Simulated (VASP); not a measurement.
ScCu2, 3 atoms in the cell. Symmetry: I4/mmm, No. 139, tetragonal system. Conventional cell: a = 3.319 Å, b = 3.319 Å, c = 8.435 Å, α = 90.00°, β = 90.00°, γ = 90.00°. Sc (site symmetry 4/mmm) has 10 Cu at 2.75 to 2.77 Å and 4 Sc at 3.32 Å within 3.6 Å. Within 3.5 Å of Cu (site symmetry 4mm) lie 9 Cu at 2.68 to 3.32 Å and 5 Sc at 2.75 to 2.77 Å. 

| Quantity | Value |
| --- | --- |
| Program | VASP 6.6.1 |
| Task | single point |
| Functional | PBEsol |
| Potentials or basis | VASP PAW PBE potentials, release 64 (Sc_sv, Cu) |
| Cutoff | 520 eV |
| k mesh | 12 × 12 × 12 |
| Occupations | methfessel-paxton, width 0.1 eV |
| Spin | no spin polarisation |
| Dipole correction | no |
| Further INCAR settings | ALGO = Normal; EDIFF = 1e-07; NBANDS = 24 |

Potentials or basis: VASP PAW PBE potentials, release 64 (Sc_sv, Cu).

Launch:

```sh
$ cat potpaw_PBE.64/Sc_sv/POTCAR potpaw_PBE.64/Cu/POTCAR > POTCAR
$ mpirun -np 1 vasp_std > vasp.out
```

Hardware: 1 thread of AMD EPYC (Zen 3), with other jobs on the host.

Task: How long does it take, and how much memory?

Result: It took 7.1 min on 1 thread of AMD EPYC (Zen 3), on a shared host, peak memory 0.3 GiB. Counts: scf iterations 16, k points 163.
